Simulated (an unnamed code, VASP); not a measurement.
Ga3AsN2 in VASP and in the unnamed code

```
Ga As N
1.0
     3.46149    0.00000    0.00000
    -1.73075    2.99774    0.00000
     0.00000    0.00000    8.84576
Ga As N
3 1 2
Direct
  0.00000 0.00000 0.99713
  0.66667 0.33333 0.70940
  0.33333 0.66667 0.28381
  0.66667 0.33333 0.42457
  0.00000 0.00000 0.77237
  0.33333 0.66667 0.06273
```

Alike in both runs: functional PBE; k mesh 6 × 6 × 2; occupations gaussian, width 0.1 eV; no spin polarisation.

The unnamed code relaxed the structure, and its values are those at the end. VASP's run is a single point on that final structure, the one shown.

```csv
,VASP,unnamed code
version,VASP 6.6.1,unnamed code
potentials or method,"VASP PAW PBE potentials, release 64 (Ga_d, As, N)","scalar-relativistic, plane waves, PAW"
plane-wave cutoff (eV),520,420
valence electrons in the cell,54,64
```

The unnamed code gave:

```
gap on the k mesh at the Fermi level (eV) : none
pressure (GPa)                            : -0.1
rms of the force components (eV/Å)        : 0.006
```

**Question.** Which values does VASP return?

**Answer.** gap on the k mesh at the Fermi level (eV): none; pressure (GPa): 0.1; rms of the force components (eV/Å): 0.008.

A gap of «none» marks a metal or a gap that the smearing closes. VASP's potentials hold 54 valence electrons a cell and the unnamed code's 64, so a difference there can come from the potentials and not from the codes.

Run times:

- unnamed code: 94 s of wall time on 1 thread of an Intel Xeon at 2.5 GHz (Skylake/Cascade Lake), started by `dft run input.yaml --threads 1 --pin off --max-ram 2560MiB --backend cpu --events-out ev --progress --plain --runs-dir out`.

Each run was timed once on a shared host, so it is rough. The unnamed code's time covers its whole relaxation, of 8 steps. The unnamed code was a development build.
